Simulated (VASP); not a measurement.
# WC in VASP: notebook, part 2 of 2

VASP 6.6.1. Earlier steps stand in the parts before.

**4. Single point, PBE**

This run uses another cell than the first one, of 10.52 Å³/atom, 1.002 times its volume.

File INCAR:

```
PREC = Accurate
ENCUT = 600
EDIFF = 1E-6
ISMEAR = 0
SIGMA = 0.2
LREAL = F
LASPH = T
NELM = 120
ALGO = Normal
ISIF = 2
LWAVE = F
LCHARG = F
GGA = PE
NBANDS = 16
GGA_COMPAT = F
```

File KPOINTS:

```
Automatic mesh
0
Gamma
  8 8 8
```

File POSCAR:

```
WC
1.0
   -1.5495670096      1.5495670096      2.1907064904
    1.5495670096     -1.5495670096      2.1907064904
    1.5495670096      1.5495670096     -2.1907064904
W C
1 1
Direct
   -0.0364964932     -0.0364964932      0.0000000000
    0.4634964832      0.4634964832      0.0000000000
```

Potentials or basis: VASP PAW PBE potentials, release 64 (W_sv, C).

Run with:

```bash
$ cat potpaw_PBE.64/W_sv/POTCAR potpaw_PBE.64/C/POTCAR > POTCAR
$ mpirun -np 1 vasp_std > vasp.out
```

OUTCAR:

```text
PREC = Accurate
   ENCUT = 600
   EDIFF = 1E-6
   ISMEAR = 0
   LREAL = F
   LASPH = T
   NELM = 120
   ISIF = 2
   GGA = PE

 ion  position               nearest neighbor table
   1  0.964  0.964  0.000-   2 2.19   2 2.19   2 2.19   2 2.19   2 2.19   2 2.19
   2  0.463  0.463  0.000-   1 2.19   1 2.19   1 2.19   1 2.19   1 2.19   1 2.19

  LATTYP: Found a body centered tetragonal cell.
 ALAT       =     3.0991340192
 C/A-ratio  =     1.4137539563

  Lattice vectors:

 A1 = (  -1.5495670096,   1.5495670096,   2.1907064904)
[... 626 lines left out ...]
      3     -27.2126      2.00000
      4     -27.1093      2.00000
      5       0.3880      2.00000
      6       3.9043      2.00000
[... 8 lines left out ...]
     15      24.5766      0.00000
     16      25.7577      0.00000

 [... further k-points ...]
[... 5 lines left out ...]
  --------------------------------------------------------------------------------------
  -------------------------------------------------------------------------------------
  Total        0.0745325      0.0745325      0.0942943      0.0000000     -0.0000000      0.0000000
  in kB        5.6753296      5.6753296      7.1801070      0.0000000     -0.0000000      0.0000000
  external PRESSURE =       6.1769220 kB  Pullay stress =       0.0000000 kB

 VOLUME and BASIS-vectors are now :
 -----------------------------------------------------------------------------
  energy-cutoff  :      600.00
  volume of cell :       21.04
      direct lattice vectors                 reciprocal lattice vectors
    -1.549567010  1.549567010  2.190706490     0.000000000  0.322670783  0.228236873
     1.549567010 -1.549567010  2.190706490     0.322670783  0.000000000  0.228236873
     1.549567010  1.549567010 -2.190706490     0.322670783  0.322670783  0.000000000

 POSITION                                       TOTAL-FORCE (eV/Angst)
 -----------------------------------------------------------------------------------
      0.00000      0.00000      4.22151        -0.000000     -0.000000     -0.000196
      0.00000      0.00000      2.03077         0.000000      0.000000      0.000196
 -----------------------------------------------------------------------------------
    total drift:                               -0.000000     -0.000000      0.000014

  FREE ENERGIE OF THE ION-ELECTRON SYSTEM (eV)
  ---------------------------------------------------
  free  energy   TOTEN  =       -21.5565684293 eV

  energy  without entropy=      -21.5266938964  energy(sigma->0) =      -21.54163116
```

stdout:

```text
POSCAR found type information on POSCAR W C
 POSCAR found :  2 types and       2 ions
 scaLAPACK will be used
 LDA part: xc-table for (Slater+PW92), standard interpolation
 POSCAR, INCAR and KPOINTS ok, starting setup
 FFT: planning ... GRIDC
 FFT: planning ... GRID_SOFT
 FFT: planning ... GRID
 WAVECAR not read
 entering main loop
```

Wall time 16 s (1 thread of Intel Xeon 6975P-C (Granite Rapids), shared host); peak memory 0.17 GiB.

Results:

```yaml
Free_energy: -21.5566 eV
Pressure: 0.6 GPa
Band_gap_on_the_k_mesh: zero (band 9 reaches 13.49 eV, above the bottom of band 10 at 10.37 eV)
```

Levels at points of the mesh, in eV from the Fermi level:
```
           k point  band 6  band 7  band 8  band 9  band 10  band 11  band 12  band 13
(0.00, 0.00, 0.00)   -2.86   -2.86   -2.86   -1.18    -1.18    -1.18    -1.07    -1.07
(0.50, 0.00, 0.00)   -9.92   -6.70   -6.70    0.94     0.94     2.23     4.81     8.68
(0.50, 0.50, 0.00)   -5.89   -5.71   -2.62   -2.62     0.75     2.17     2.17     5.35
(0.50, 0.50, 0.50)   -5.89   -5.71   -2.62   -2.62     0.75     2.17     2.17     5.35
```

Caveat: spin-orbit coupling is left out, which moves the levels of the heavy elements.

**5. Relaxation of cell and atoms, PBE**

This run uses another cell than the first one, of 12.55 Å³/atom, 1.195 times its volume.

File INCAR:

```
  PREC = Accurate
  ENCUT = 600
  EDIFF = 1E-7
  ISMEAR = 0
  SIGMA = 0.2
  LREAL = False
  LASPH = True
  NELM = 120
  ALGO = Normal
  ISIF = 3
  LWAVE = False
  LCHARG = False
  GGA = PE
  IBRION = 2
  NSW = 36
  EDIFFG = -0.08
  GGA_COMPAT = False
  NELMIN = 4
```

File KPOINTS:

```
regular mesh
0
Gamma
  7 7 7
```

File POSCAR:

```
WC
1.0
    0.0000000000      2.3239350700      2.3239350700
    2.3239350700      0.0000000000      2.3239350700
    2.3239350700      2.3239350700      0.0000000000
W C
1 1
Direct
    0.0000000000      0.0000000000      0.0000000000
    0.5000000000      0.5000000000      0.5000000000
```

Run with:

```bash
$ cat potpaw_PBE.64/W_sv/POTCAR potpaw_PBE.64/C/POTCAR > POTCAR
$ mpirun -np 1 vasp_std > vasp.out
```

Wall time 24 s (1 thread of Intel Xeon 6975P-C (Granite Rapids), shared host); peak memory 0.17 GiB.

It converged, with:

| Property | Result |
| --- | --- |
| Free energy | -21.5917 eV |
| Relaxed volume | 10.52 Å³/atom |
| Relaxed cell | a = 3.099 Å, b = 3.099 Å, c = 3.099 Å, α = 60.00°, β = 60.00°, γ = 60.00° |
| Space group after relaxing (to 0.05 Å) | Fm-3m (No. 225) |
| Energy gained by relaxing | 325.2 meV/atom |
| Ionic steps | 5 |
| Pressure after relaxing | 0.1 GPa |

Step by step:
| step | energy change (eV) | largest force (eV/Å) | pressure (GPa) | volume (Å³) |
| --- | --- | --- | --- | --- |
| 1 | 0.0000 | 0.0000 | -43.76 | 25.10 |
| 2 | 3.6321 | 0.0000 | 292.99 | 14.59 |
| 3 | -0.6385 | 0.0000 | -7.83 | 21.52 |
| 4 | -0.6487 | 0.0000 | -3.10 | 21.23 |
| 5 | -0.6505 | 0.0000 | 0.05 | 21.04 |

Final structure:
```
W C
1.0
     0.00000    2.19117    2.19117
     2.19117    0.00000    2.19117
     2.19117    2.19117    0.00000
W C
1 1
Direct
  0.00000 0.00000 0.00000
  0.50000 0.50000 0.50000
```

Levels at points of the mesh, in eV from the Fermi level:
```csv
k point,band 7,band 8,band 9,band 10,band 11,band 12
"(0.00, 0.00, 0.00)",-2.56,-2.56,-0.87,-0.87,-0.87,-0.77
```

Caveat: the volume moved by over 15 % at a fixed basis, so the end points are rough; the bands computed are all filled at some k points, so no gap is given; spin-orbit coupling is left out, which moves the levels of the heavy elements.

**6. Overview**

```tsv
task	cell	k mesh	smearing	gap on the mesh (eV)	pressure (GPa)
single point	a = 3.125 Å, angles 58.8°, 2 atoms	6 × 6 × 6	gaussian 0.1 eV	none	1.7
single point	a = 3.097 Å, angles 120.0, 120.0, 90.0°, 2 atoms	7 × 7 × 7	gaussian 0.2 eV	none	0.5
single point	a = 3.099 Å, angles 120.0, 120.0, 90.0°, 2 atoms	8 × 8 × 8	gaussian 0.2 eV	none	0.6
relaxation of cell and atoms	relaxed from a = 3.287 Å, angles 60.0°, 2 atoms	7 × 7 × 7	gaussian 0.2 eV	-	0.1
```

Alike in all rows: level PBE; potentials or basis VASP PAW PBE potentials, release 64 (W_sv, C); no spin polarisation; cutoff (eV) 600.

Caveats: some runs use coarse meshes; spin-orbit coupling is left out, which moves the levels of the heavy elements; the volume moved by over 15 % at a fixed basis, so the end points are rough (some runs); the bands computed are all filled at some k points, so no gap is given (some runs).

Total energies depend on the potentials used, so only differences within one code and one set of settings carry meaning.
